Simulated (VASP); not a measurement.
# TePb (Fm-3m) in VASP: further runs

Aim: see how the results for TePb move with the level of theory and the settings. Levels: LDA, PBEsol. Tasks: single point.

Everything below comes from runs of VASP 6.6.1. Logs are shortened: lines on timing, memory, paths and dates and some standing lists are left out, and cuts for length are marked.

**1. The cell of the first run**

It takes space group Fm-3m (No. 225, cubic). Conventional cell: a = 6.536 Å, b = 6.536 Å, c = 6.536 Å, α = 90.00°, β = 90.00°, γ = 90.00°. Within 4.3 Å of Pb (site symmetry m-3m) lie 6 Te at 3.27 Å. Within 4.3 Å of Te (site symmetry m-3m) lie 6 Pb at 3.27 Å.

**2. Single point, LDA**

File INCAR:

```
SYSTEM = TePb
PREC = Accurate
ENCUT = 500
EDIFF = 1E-6
ISMEAR = 0
SIGMA = 0.01
LREAL = .FALSE.
LASPH = .TRUE.
NELM = 120
ALGO = Normal
ISIF = 2
LWAVE = .FALSE.
LCHARG = .FALSE.
NBANDS = 17
GGA_COMPAT = .FALSE.
```

File KPOINTS:

```
Automatic mesh
0
G
  4 4 4
  0 0 0
```

File POSCAR:

```
TePb
1.0
    0.0000000000      3.2678368520      3.2678368520
    3.2678368520      0.0000000000      3.2678368520
    3.2678368520      3.2678368520      0.0000000000
Pb Te
1 1
Direct
    0.0000000000      0.0000000000      0.0000000000
    0.5000000000      0.5000000000      0.5000000000
```

Potentials or basis: VASP PAW LDA potentials, release 64 (Pb_d, Te).

Command:

```bash
$ cat potpaw_LDA.64/Pb_d/POTCAR potpaw_LDA.64/Te/POTCAR > POTCAR
$ mpirun -np 1 vasp_std > vasp.out
```

OUTCAR:

```text
SYSTEM = TePb
   PREC = Accurate
   ENCUT = 500
   EDIFF = 1E-6
   ISMEAR = 0
   LREAL = .FALSE.
   LASPH = .TRUE.
   NELM = 120
   ISIF = 2

 ion  position               nearest neighbor table
   1  0.000  0.000  0.000-   2 3.27   2 3.27   2 3.27   2 3.27   2 3.27   2 3.27
   2  0.500  0.500  0.500-   1 3.27   1 3.27   1 3.27   1 3.27   1 3.27   1 3.27

  LATTYP: Found a face centered cubic cell.
 ALAT       =     6.5356737040

  Lattice vectors:

 A1 = (   0.0000000000,   3.2678368520,   3.2678368520)
 A2 = (   3.2678368520,   0.0000000000,   3.2678368520)
 A3 = (   3.2678368520,   3.2678368520,   0.0000000000)

Analysis of symmetry for initial positions (statically):
=====================================================================
 Subroutine PRICEL returns:
 Original cell was already a primitive cell.

 Routine SETGRP: Setting up the symmetry group for a
 face centered cubic supercell.

 Subroutine GETGRP returns: Found 48 space group operations
 (whereof 48 operations were pure point group operations)
 out of a pool of 48 trial point group operations.

The static configuration has the point symmetry O_h .

Analysis of symmetry for dynamics (positions and initial velocities):
=====================================================================
 Subroutine PRICEL returns:
 Original cell was already a primitive cell.

 Routine SETGRP: Setting up the symmetry group for a
 face centered cubic supercell.

 Subroutine GETGRP returns: Found 48 space group operations
 (whereof 48 operations were pure point group operations)
 out of a pool of 48 trial point group operations.

The dynamic configuration has the point symmetry O_h .

 Subroutine INISYM returns: Found 48 space group operations
 (whereof 48 operations are pure point group operations),
 and found     1 'primitive' translations

----------------------------------------------------------------------------------------

                                     Primitive cell

  volume of cell :      69.7929

  direct lattice vectors                    reciprocal lattice vectors
     0.000000000  3.267836852  3.267836852    -0.153006415  0.153006415  0.153006415
     3.267836852  0.000000000  3.267836852     0.153006415 -0.153006415  0.153006415
     3.267836852  3.267836852  0.000000000     0.153006415  0.153006415 -0.153006415

  length of vectors
     4.621419196  4.621419196  4.621419196     0.265014884  0.265014884  0.265014884

  position of ions in fractional coordinates (direct lattice)
     0.000000000  0.000000000  0.000000000
     0.500000000  0.500000000  0.500000000

  ion indices of the primitive-cell ions
   primitive index   ion index
                 1           1
                 2           2

----------------------------------------------------------------------------------------

 KPOINTS: Automatic mesh

Automatic generation of k-mesh.
 Grid dimensions read from file:
 generate k-points for:    4    4    4

 Generating k-lattice:

  Cartesian coordinates                     Fractional coordinates (reciprocal lattice)
    -0.038251604  0.038251604  0.038251604     0.250000000  0.000000000  0.000000000
     0.038251604 -0.038251604  0.038251604     0.000000000  0.250000000  0.000000000
     0.038251604  0.038251604 -0.038251604     0.000000000  0.000000000  0.250000000

  Length of vectors
     0.066253721  0.066253721  0.066253721

  Shift w.r.t. Gamma in fractional coordinates (k-lattice)
     0.000000000  0.000000000  0.000000000

 Subroutine IBZKPT returns following result:
 ===========================================

 Found      8 irreducible k-points:

 Following reciprocal coordinates:
            Coordinates               Weight
  0.000000  0.000000  0.000000      1.000000
  0.250000  0.000000  0.000000      8.000000
  0.500000  0.000000  0.000000      4.000000
  0.250000  0.250000  0.000000      6.000000
  0.500000  0.250000  0.000000     24.000000
 -0.250000  0.250000  0.000000     12.000000
  0.500000  0.500000  0.000000      3.000000
 -0.250000  0.500000  0.250000      6.000000
   k-points           NKPTS =      8   k-points in BZ     NKDIM =      8   number of bands    NBANDS=     17
   number of dos      NEDOS =    301   number of ions     NIONS =      2
   total plane-waves  NPLWV =  46656
   dimension x,y,z NGX =    36 NGY =   36 NGZ =   36
   dimension x,y,z NGXF=    72 NGYF=   72 NGZF=   72
   ions per type =               1   1
   NGX,Y,Z   is equivalent  to a cutoff of  12.95, 12.95, 12.95 a.u.
   NGXF,Y,Z  is equivalent  to a cutoff of  25.90, 25.90, 25.90 a.u.
 SYSTEM =  TePb
   PREC   = accura    normal or accurate (medium, high low for compatibility)
   ISTART =      0    job   : 0-new  1-cont  2-samecut
   ICHARG =      2    charge: 1-file 2-atom 10-const
   ISPIN  =      1    spin polarized calculation?
   LNONCOLLINEAR =      F non collinear calculations
   LSORBIT =      F    spin-orbit coupling
   LASPH  =      T    aspherical Exc in radial PAW
   ENCUT  =  500.0 eV  36.75 Ry    6.06 a.u.   8.43  8.43  8.43*2*pi/ulx,y,z
   NELM   =    120;   NELMIN=  2; NELMDL= -5     # of ELM steps
   EDIFF  = 0.1E-05   stopping-criterion for ELM
   LREAL  =      F    real-space projection
   EDIFFG = 0.1E-04   stopping-criterion for IOM
   NSW    =      0    number of steps for IOM
   IBRION =     -1    ionic relax: 0-MD 1-quasi-New 2-CG
   NFREE  =      0    steps in history (QN), initial steepest desc. (CG)
   ISIF   =      2    stress and relaxation
   ISYM   =      2    0-nonsym 1-usesym 2-fastsym
   POTIM  = 0.5000    time-step for ionic-motion
   TEBEG  =    0.0;   TEEND  =   0.0 temperature during run
   PSTRESS=    0.0 pullay stress
   NELECT =      20.0000    total number of electrons
   NUPDOWN=      -1.0000    fix difference up-down
   EMIN   =  10.00;   EMAX   =-10.00  energy-range for DOS
   EFERMI =   0.00;   METHOD = LEGACY
   ISMEAR =     0;   SIGMA  =   0.01  broadening in eV -4-tet -1-fermi 0-gaus
   EFERMI_NEDOS =   21; number of points for ismear=-14 and -15
   IALGO  =     38    algorithm
   IMIX   =      4    mixing-type and parameters
     AMIX     =   0.40;   BMIX     =  1.00
     AMIX_MAG =   1.60;   BMIX_MAG =  1.00
  volume/ion in A,a.u.               =      34.90       235.49
  Fermi-wavevector in a.u.,A,eV,Ry     =   1.079314  2.039608 15.849680  1.164919
  Thomas-Fermi vector in A             =   2.215276
   LORBIT       =      0    0 simple, 1 ext, 2 COOP (PROOUT), +10 PAW based schemes
   GGA     = CA    functional components
   LHFCALC =     F    Hartree Fock is set to
   AEXX    =    0.0000 exact exchange contribution
   IVDW    =     0    specifies the selected vdW correction
   LEPSILON=     F    determine dielectric tensor
   LRPA    =     F    only Hartree local field effects (RPA)
 non-spin polarized calculation
 Gauss-broadening in eV      SIGMA  =   0.01
  energy-cutoff  :      500.00
  volume of cell :       69.79
 maximum number of plane-waves:      1807
 NGX is ok and might be reduce to    36
   NGX = 17   NGY = 17   NGZ = 17

 number of electron      20.0000002 magnetization

 Free energy of the ion-electron system (eV)
  ---------------------------------------------------
  ext. energy  EPLUGINS =         0.00000000
  ---------------------------------------------------
  free energy    TOTEN  =        -8.72238259 eV

  energy without entropy =       -8.72238259  energy(sigma->0) =       -8.72238259

 E-fermi :   5.0591     XC(G=0):  -9.4286

 val. band max:        4.9683624210   @ k =   0.5000   0.0000   0.0000
 cond. band min:       5.6694087487   @ k =   0.5000   0.0000   0.0000
 fundamental gap:      0.7010463277
 Fermi energy:         5.0590969989

 k-point     1 :       0.0000    0.0000    0.0000
  band No.  band energies     occupation
      1     -11.6434      2.00000
      2     -11.6434      2.00000
      3     -11.6319      2.00000
      4     -11.6319      2.00000
      5     -11.6319      2.00000
      6      -6.8029      2.00000
[... 9 lines left out ...]
     16      10.8324      0.00000
     17      12.3560      0.00000

 k-point     2 :       0.2500    0.0000    0.0000
  band No.  band energies     occupation
      1     -11.6492      2.00000
      2     -11.6492      2.00000
      3     -11.6306      2.00000
      4     -11.6248      2.00000
      5     -11.6248      2.00000
      6      -6.3102      2.00000
[... 9 lines left out ...]
     16      11.8923      0.00000
     17      15.0297      0.00000

 k-point     3 :       0.5000    0.0000    0.0000
  band No.  band energies     occupation
      1     -11.6558      2.00000
      2     -11.6558      2.00000
      3     -11.6296      2.00000
      4     -11.6168      2.00000
      5     -11.6168      2.00000
      6      -5.4566      2.00000
[... 9 lines left out ...]
     16      14.2099      0.00000
     17      14.2099      0.00000

 k-point     4 :       0.2500    0.2500    0.0000
  band No.  band energies     occupation
      1     -11.6652      2.00000
      2     -11.6384      2.00000
      3     -11.6362      2.00000
      4     -11.6207      2.00000
      5     -11.6207      2.00000
      6      -6.1584      2.00000
[... 9 lines left out ...]
     16      13.3721      0.00000
     17      13.3730      0.00000

 k-point     5 :       0.5000    0.2500    0.0000
  band No.  band energies     occupation
      1     -11.6750      2.00000
      2     -11.6440      2.00000
      3     -11.6320      2.00000
      4     -11.6171      2.00000
      5     -11.6135      2.00000
      6      -5.3713      2.00000
[... 9 lines left out ...]
     16      14.6149      0.00000
     17      15.3275      0.00000

 k-point     6 :      -0.2500    0.2500    0.0000
  band No.  band energies     occupation
      1     -11.6594      2.00000
      2     -11.6523      2.00000
      3     -11.6260      2.00000
      4     -11.6212      2.00000
      5     -11.6200      2.00000
      6      -5.6256      2.00000
[... 9 lines left out ...]
     16      13.4812      0.00000
     17      14.2889      0.00000

 k-point     7 :       0.5000    0.5000    0.0000
  band No.  band energies     occupation
      1     -11.6962      2.00000
      2     -11.6406      2.00000
      3     -11.6334      2.00000
      4     -11.6088      2.00000
      5     -11.6088      2.00000
      6      -5.2418      2.00000
[... 9 lines left out ...]
     16      15.6503      0.00000
     17      15.8797      0.00000

 k-point     8 :      -0.2500    0.5000    0.2500
  band No.  band energies     occupation
      1     -11.6805      2.00000
      2     -11.6445      2.00000
      3     -11.6252      2.00000
      4     -11.6252      2.00000
      5     -11.6088      2.00000
      6      -5.0945      2.00000
[... 9 lines left out ...]
     16      15.8621      0.00000
     17      15.8959      0.00000

------------------------ aborting loop because EDIFF is reached ----------------------------------------

  FORCE on cell =-STRESS in cart. coord.  units (eV):
  Direction    XX          YY          ZZ          XY          YZ          ZX
  --------------------------------------------------------------------------------------
  -------------------------------------------------------------------------------------
  Total       -1.2822432     -1.2822432     -1.2822432      0.0000000     -0.0000000      0.0000000
  in kB      -29.4353962    -29.4353962    -29.4353962      0.0000000     -0.0000000      0.0000000
  external PRESSURE =     -29.4353962 kB  Pullay stress =       0.0000000 kB

 VOLUME and BASIS-vectors are now :
 -----------------------------------------------------------------------------
  energy-cutoff  :      500.00
  volume of cell :       69.79
      direct lattice vectors                 reciprocal lattice vectors
     0.000000000  3.267836852  3.267836852    -0.153006415  0.153006415  0.153006415
     3.267836852  0.000000000  3.267836852     0.153006415 -0.153006415  0.153006415
     3.267836852  3.267836852  0.000000000     0.153006415  0.153006415 -0.153006415

 POSITION                                       TOTAL-FORCE (eV/Angst)
 -----------------------------------------------------------------------------------
      0.00000      0.00000      0.00000         0.000000     -0.000000      0.000000
      3.26784      3.26784      3.26784        -0.000000      0.000000      0.000000
 -----------------------------------------------------------------------------------
    total drift:                               -0.000000      0.000000      0.000000

  FREE ENERGIE OF THE ION-ELECTRON SYSTEM (eV)
  ---------------------------------------------------
  free  energy   TOTEN  =        -8.7223825940 eV

  energy  without entropy=       -8.7223825940  energy(sigma->0) =       -8.72238259
```

It took 17 s on 1 thread of Intel Xeon 8259CL, shared host; peak memory 0.17 GiB.

What came out:

| Item | Value |
| --- | --- |
| Free energy | -8.7224 eV |
| Pressure | -2.9 GPa |
| Band gap on the k mesh | 0.70 eV, direct |

Caveat: spin-orbit coupling is left out, which moves the levels of the heavy elements.

(Part 1 of 2 ends here.)
